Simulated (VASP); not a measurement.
# Al3Cu (P1) in VASP: a series of runs, part 2 of 2

VASP 6.6.1.

## 3. Single point, PBEsol

Input file INCAR:

```
SYSTEM = Al3Cu
PREC = Accurate ; ENCUT = 520
EDIFF = 1E-7 ; ISMEAR = 0
SIGMA = 0.1 ; LREAL = .False.
LASPH = .True. ; NELM = 100
ALGO = Fast ; ISIF = 2
LWAVE = .False. ; LCHARG = .False.
GGA = PS ; NBANDS = 18
```

Input file KPOINTS:

```
regular mesh
0
Gamma
  2 2 2
  0 0 0
```

Input file POSCAR:

```
Al3Cu
1.0
    3.8687943887     -0.0221393567     -0.0087373263
   -0.0221393567      3.9265649210     -0.0449389254
   -0.0087373263     -0.0449389254      3.9340516021
Al Cu
3 1
Direct
    0.0125637624      0.5008512595      0.4883486808
    0.4677572800      0.0317699440      0.5258916122
    0.5151490406      0.5124241363     -0.0170429540
    0.0135910931     -0.0192305510      0.0022093981
```

Potentials or basis: VASP PAW PBE potentials, release 64 (Al, Cu).

Run with:

```sh
$ cat potpaw_PBE.64/Al/POTCAR potpaw_PBE.64/Cu/POTCAR > POTCAR
$ mpirun -np 1 vasp_std > vasp.out
```

Wall time 24 s (1 thread of Intel Xeon 8259CL, shared host); peak memory 0.16 GiB.

The run converged. Its results:

```
Free energy            : -14.7310 eV
Pressure               : 1.2 GPa
Largest force          : 0.590 eV/Å
Band gap on the k mesh : zero (bands 10 and 11 overlap by 3.35 eV)
```

Forces in eV/Å, atoms in the order of the input:
```
Al  -0.241  0.276  0.122
Al   0.382 -0.171 -0.416
Al  -0.235  0.029  0.176
Cu   0.094 -0.134  0.118
```

Stress tensor (GPa, compression positive):
```
-11.59  -1.93  -1.78
 -1.93   7.13  -3.23
 -1.78  -3.23   8.20
```

Levels at points of the mesh, in eV from the Fermi level:
```csv
k point,band 7,band 8,band 9,band 10,band 11,band 12,band 13,band 14
"(0.00, 0.00, 0.00)",-2.89,-2.81,-2.59,-1.00,-0.03,0.13,5.59,6.04
"(0.50, 0.00, 0.00)",-3.86,-0.49,-0.29,0.00,0.06,0.42,1.49,1.91
"(0.00, 0.50, 0.00)",-3.81,-0.32,-0.20,-0.03,0.10,0.48,1.49,2.00
"(0.50, 0.50, 0.00)",-3.86,-3.71,-3.52,0.88,2.24,2.46,2.95,3.18
"(0.00, 0.00, 0.50)",-3.82,-0.39,-0.21,-0.06,0.11,0.47,1.57,2.00
"(0.50, 0.00, 0.50)",-3.86,-3.72,-3.52,0.83,2.38,2.54,2.84,3.28
"(0.00, 0.50, 0.50)",-3.81,-3.79,-3.44,0.97,2.50,2.62,3.15,3.45
"(0.50, 0.50, 0.50)",-4.27,-3.87,-3.77,-2.82,-2.39,-2.34,-2.21,11.27
```

Caveat: the k points lie up to 0.81 Å⁻¹ apart, too coarse for converged energies and pressures of a metal; the PAW data sets were made with another functional, which shifts forces and pressure a little.

## 4. Single point, PBEsol

Input file INCAR:

```
PREC = Accurate
ENCUT = 520
EDIFF = 1E-6
ISMEAR = 0
SIGMA = 0.1
LREAL = F
LASPH = T
NELM = 80
ALGO = Normal
ISIF = 2
LWAVE = F
LCHARG = F
GGA = PS
NBANDS = 18
```

Input file KPOINTS:

```
Automatic mesh
0
Gamma
  4 4 4
```

POSCAR is that of step 3.

Potentials or basis: VASP PAW PBE potentials, release 64 (Al, Cu).

Run with:

```sh
$ cat potpaw_PBE.64/Al/POTCAR potpaw_PBE.64/Cu/POTCAR > POTCAR
$ mpirun -np 1 vasp_std > vasp.out
```

OUTCAR:

```text
PREC = Accurate
   ENCUT = 520
   EDIFF = 1E-6
   ISMEAR = 0
   LREAL = F
   LASPH = T
   NELM = 80
   ISIF = 2
   GGA = PS

 ion  position               nearest neighbor table
   1  0.013  0.501  0.488-   2 2.57   2 2.71   4 2.72   4 2.73   3 2.74   3 2.74   3 2.76   4 2.77
                             3 2.79   2 2.79   4 2.91   2 2.98
   2  0.468  0.032  0.526-   1 2.57   3 2.58   4 2.58   4 2.70   1 2.71   3 2.76   1 2.79   4 2.83
                             3 2.89   3 2.93   4 2.96   1 2.98
   3  0.515  0.512  0.983-   2 2.58   4 2.65   4 2.69   1 2.74   1 2.74   2 2.76   1 2.76   1 2.79
                             4 2.84   4 2.86   2 2.89   2 2.93
   4  0.014  0.981  0.002-   2 2.58   3 2.65   3 2.69   2 2.70   1 2.72   1 2.73   1 2.77   2 2.83
                             3 2.84   3 2.86   1 2.91   2 2.96

  LATTYP: Found a triclinic cell.
 ALAT       =     3.9343179658
 B/A-ratio  =     1.4289305037
 C/A-ratio  =     2.9717489617
 COS(alpha) =     0.0001804621
 COS(beta)  =     0.6591144148
 COS(gamma) =     0.7157862474

  Lattice vectors:

 A1 = (   0.0087373263,   0.0449389254,  -3.9340516021)
 A2 = (  -0.0134020304,   3.9715038464,  -3.9789905275)
 A3 = (   3.9305477547,  -7.7853913479,  -7.7869626797)

[... 183 lines left out ...]
 fundamental gap:      0.0071226185
 Fermi energy:         8.3723260724

 k-point     1 :       0.0000    0.0000    0.0000
  band No.  band energies     occupation
      1      -2.9374      2.00000
      2       3.8888      2.00000
      3       3.9413      2.00000
      4       4.6097      2.00000
      5       4.6281      2.00000
      6       4.6461      2.00000
[... 481 lines left out ...]
      5       4.3258      2.00000
      6       4.3980      2.00000
[... 10 lines left out ...]
     17      16.4495      0.00000
     18      17.3473      0.00000

 [... further k-points ...]

------------------------ aborting loop because EDIFF is reached ----------------------------------------

  FORCE on cell =-STRESS in cart. coord.  units (eV):
  Direction    XX          YY          ZZ          XY          YZ          ZX
  --------------------------------------------------------------------------------------
  -------------------------------------------------------------------------------------
  Total       -0.3888010      0.5143822     -0.1096023     -0.4007627      0.2820012     -0.2359229
  in kB      -10.4251552     13.7924399     -2.9388335    -10.7458922      7.5614693     -6.3259446
  external PRESSURE =       0.1428171 kB  Pullay stress =       0.0000000 kB

 VOLUME and BASIS-vectors are now :
 -----------------------------------------------------------------------------
  energy-cutoff  :      520.00
  volume of cell :       59.75
      direct lattice vectors                 reciprocal lattice vectors
     3.868794389 -0.022139357 -0.008737326     0.258488169  0.001464209  0.000590815
    -0.022139357  3.926564921 -0.044938925     0.001464209  0.254717123  0.002912902
    -0.008737326 -0.044938925  3.934051602     0.000590815  0.002912902  0.254225457

 POSITION                                       TOTAL-FORCE (eV/Angst)
 -----------------------------------------------------------------------------------
      0.03325      1.94440      1.89857        -0.574332      0.441186     -0.083347
      1.80436      0.09076      2.06337         0.747850     -0.800255     -0.636098
      1.97307      1.95649      3.83947        -0.076146      0.285747      0.633065
      0.03085      3.85065     -0.03550        -0.097372      0.073323      0.086379
 -----------------------------------------------------------------------------------
    total drift:                               -0.000348      0.000463     -0.000763

  FREE ENERGIE OF THE ION-ELECTRON SYSTEM (eV)
  ---------------------------------------------------
  free  energy   TOTEN  =       -16.2997892090 eV

  energy  without entropy=      -16.2831700692  energy(sigma->0) =      -16.29147964
```

It took 80 s on 1 thread of Intel Xeon 8259CL, shared host; peak memory 0.18 GiB.

Results:

```
Free energy            : -16.2998 eV
Pressure               : 0.0 GPa
Largest force          : 1.267 eV/Å
Band gap on the k mesh : zero (bands 10 and 11 overlap by 3.33 eV)
```

Forces in eV/Å, atoms in the order of the input:
```
Al  -0.574  0.441 -0.083
Al   0.748 -0.800 -0.636
Al  -0.076  0.286  0.633
Cu  -0.097  0.073  0.086
```

Stress tensor (GPa, compression positive):
```
-1.04 -1.07 -0.63
-1.07  1.38  0.76
-0.63  0.76 -0.29
```

Levels at points of the mesh, in eV from the Fermi level:
| k point | band 7 | band 8 | band 9 | band 10 | band 11 | band 12 | band 13 | band 14 |
| --- | --- | --- | --- | --- | --- | --- | --- | --- |
| (0.00, 0.00, 0.00) | -2.65 | -2.53 | -2.31 | -0.73 | 0.23 | 0.43 | 5.85 | 6.32 |
| (0.50, 0.00, 0.00) | -3.51 | -0.26 | -0.05 | 0.27 | 0.38 | 0.72 | 1.75 | 2.19 |
| (0.00, 0.50, 0.00) | -3.53 | -0.04 | 0.03 | 0.23 | 0.40 | 0.77 | 1.75 | 2.31 |
| (0.50, 0.50, 0.00) | -3.52 | -3.44 | -3.21 | 1.12 | 2.50 | 2.73 | 3.23 | 3.44 |
| (0.00, 0.00, 0.50) | -3.55 | -0.16 | 0.06 | 0.20 | 0.41 | 0.75 | 1.85 | 2.31 |
| (0.50, 0.00, 0.50) | -3.54 | -3.44 | -3.22 | 1.08 | 2.65 | 2.83 | 3.11 | 3.51 |
| (0.00, 0.50, 0.50) | -3.54 | -3.47 | -3.20 | 1.23 | 2.79 | 2.91 | 3.41 | 3.67 |
| (0.50, 0.50, 0.50) | -3.99 | -3.53 | -3.50 | -2.56 | -2.10 | -2.07 | -1.90 | 11.50 |

Caveat: the k points lie up to 0.41 Å⁻¹ apart, too coarse for converged energies and pressures of a metal; the PAW data sets were made with another functional, which shifts forces and pressure a little.

## 5. Single point, PBEsol

Input file INCAR:

```
  PREC = Accurate
  ENCUT = 520
  EDIFF = 1E-6
  ISMEAR = 0
  SIGMA = 0.1
  LREAL = False
  LASPH = True
  NELM = 80
  ALGO = Fast
  ISIF = 2
  LWAVE = False
  LCHARG = False
  GGA = PS
  NBANDS = 18
```

Input file KPOINTS:

```
Automatic mesh
0
Gamma
  6 6 6
```

POSCAR is that of step 4.

Run with:

```sh
$ cat potpaw_PBE.64/Al/POTCAR potpaw_PBE.64/Cu/POTCAR > POTCAR
$ mpirun -np 1 vasp_std > vasp.out
```

Wall time 3.9 min (1 thread of Intel Xeon 8259CL, shared host); peak memory 0.24 GiB.

The run converged. Its results:

```yaml
Free_energy: -16.5046 eV
Pressure: 0.3 GPa
Largest_force: 1.343 eV/Å
Band_gap_on_the_k_mesh: zero (bands 10 and 11 overlap by 3.98 eV)
```

Forces on the atoms (eV/Å):
```
Al  -0.621  0.406 -0.093
Al   0.820 -0.790 -0.713
Al  -0.023  0.258  0.681
Cu  -0.175  0.126  0.124
```

Stress tensor (GPa, compression positive):
```
 0.44 -0.82  0.10
-0.82  1.15  0.54
 0.10  0.54 -0.75
```

Levels at points of the mesh, in eV from the Fermi level:
```tsv
k point	band 6	band 7	band 8	band 9	band 10	band 11	band 12	band 13	band 14	band 15
(0.00, 0.00, 0.00)	-3.63	-2.55	-2.43	-2.21	-0.63	0.34	0.53	5.95	6.42	6.51
(0.50, 0.00, 0.00)	-3.60	-3.41	-0.17	0.05	0.37	0.48	0.82	1.85	2.29	3.13
(0.00, 0.50, 0.00)	-3.62	-3.43	0.06	0.13	0.34	0.50	0.86	1.86	2.41	3.27
(0.50, 0.50, 0.00)	-3.86	-3.42	-3.35	-3.11	1.23	2.59	2.83	3.33	3.53	3.78
(0.00, 0.00, 0.50)	-3.61	-3.46	-0.07	0.16	0.30	0.51	0.85	1.96	2.41	3.29
(0.50, 0.00, 0.50)	-3.86	-3.44	-3.34	-3.12	1.18	2.75	2.93	3.21	3.60	3.80
(0.00, 0.50, 0.50)	-3.83	-3.45	-3.37	-3.10	1.34	2.89	3.01	3.51	3.77	4.10
(0.50, 0.50, 0.50)	-3.93	-3.90	-3.44	-3.41	-2.47	-1.99	-1.96	-1.80	11.60	11.90
```

Caveat: the PAW data sets were made with another functional, which shifts forces and pressure a little.

## 6. Single point, PBEsol (atoms moved at random and the cell strained at random)

Input file INCAR:

```
ALGO     = Fast           # electronic algorithm
EDIFF    = 1E-6           # SCF threshold, eV
ENCUT    = 520            # plane-wave cutoff, eV
GGA      = PS             # functional
ISIF     = 2              # what is computed and relaxed
ISMEAR   = 0              # smearing method
LASPH    = True           # aspherical terms in the spheres
LCHARG   = False          # write CHGCAR
LREAL    = False          # projectors in reciprocal space
LWAVE    = False          # write WAVECAR
NBANDS   = 18             # bands
NELM     = 100            # most SCF steps
PREC     = Accurate       # precision mode
SIGMA    = 0.1            # smearing width, eV
```

Input file KPOINTS:

```
k-points
0
Gamma
  8 8 8
```

POSCAR is that of step 5.

Potentials or basis: VASP PAW PBE potentials, release 64 (Al, Cu).

Run with:

```sh
$ cat potpaw_PBE.64/Al/POTCAR potpaw_PBE.64/Cu/POTCAR > POTCAR
$ mpirun -np 1 vasp_std > vasp.out
```

It took 8.4 min on 1 thread of Intel Xeon 8259CL, shared host; peak memory 0.37 GiB.

Results (log left out):

```
Free energy            : -16.5328 eV
Pressure               : 0.4 GPa
Largest force          : 1.335 eV/Å
Band gap on the k mesh : zero (bands 10 and 11 overlap by 3.51 eV)
```

Forces on the atoms (eV/Å):
```
Al  -0.619  0.400 -0.084
Al   0.817 -0.783 -0.708
Al  -0.031  0.255  0.679
Cu  -0.167  0.128  0.113
```

Stress tensor (GPa, compression positive):
```
 1.32 -0.82 -0.29
-0.82  0.90  0.71
-0.29  0.71 -0.90
```

Levels at points of the mesh, in eV from the Fermi level:
| k point | band 8 | band 9 | band 10 | band 11 | band 12 | band 13 |
| --- | --- | --- | --- | --- | --- | --- |
| (0.00, 0.00, 0.00) | -2.41 | -2.19 | -0.62 | 0.36 | 0.55 | 5.96 |
| (0.50, 0.00, 0.00) | -0.15 | 0.07 | 0.39 | 0.50 | 0.83 | 1.87 |
| (0.00, 0.50, 0.00) | 0.07 | 0.15 | 0.35 | 0.52 | 0.88 | 1.88 |
| (0.50, 0.50, 0.00) | -3.33 | -3.09 | 1.25 | 2.61 | 2.85 | 3.35 |
| (0.00, 0.00, 0.50) | -0.05 | 0.18 | 0.32 | 0.53 | 0.87 | 1.98 |
| (0.50, 0.00, 0.50) | -3.32 | -3.10 | 1.20 | 2.77 | 2.95 | 3.23 |
| (0.00, 0.50, 0.50) | -3.35 | -3.08 | 1.36 | 2.91 | 3.02 | 3.53 |
| (0.50, 0.50, 0.50) | -3.41 | -3.39 | -2.45 | -1.97 | -1.94 | -1.78 |

Caveat: the cell differs from its parent crystal (atoms moved at random and the cell strained at random); the PAW data sets were made with another functional, which shifts forces and pressure a little.

## 7. Summary

| k mesh | gap on the mesh (eV) | pressure (GPa) | largest force (eV/Å) |
| --- | --- | --- | --- |
| 1 × 1 × 1 | - | -2.3 | 1.20 |
| 2 × 2 × 2 | none | 1.2 | 0.59 |
| 4 × 4 × 4 | none | 0.0 | 1.27 |
| 6 × 6 × 6 | none | 0.3 | 1.34 |
| 8 × 8 × 8 | none | 0.4 | 1.34 |

Alike in all rows: task single point; level PBEsol; potentials or basis VASP PAW PBE potentials, release 64 (Al, Cu); no spin polarisation; cell as given; cutoff (eV) 520; smearing gaussian 0.1 eV.

Caveats: some runs use coarse meshes; the PAW data sets were made with another functional, which shifts forces and pressure a little.

Total energies depend on the potentials used, so only differences within one code and one set of settings carry meaning.
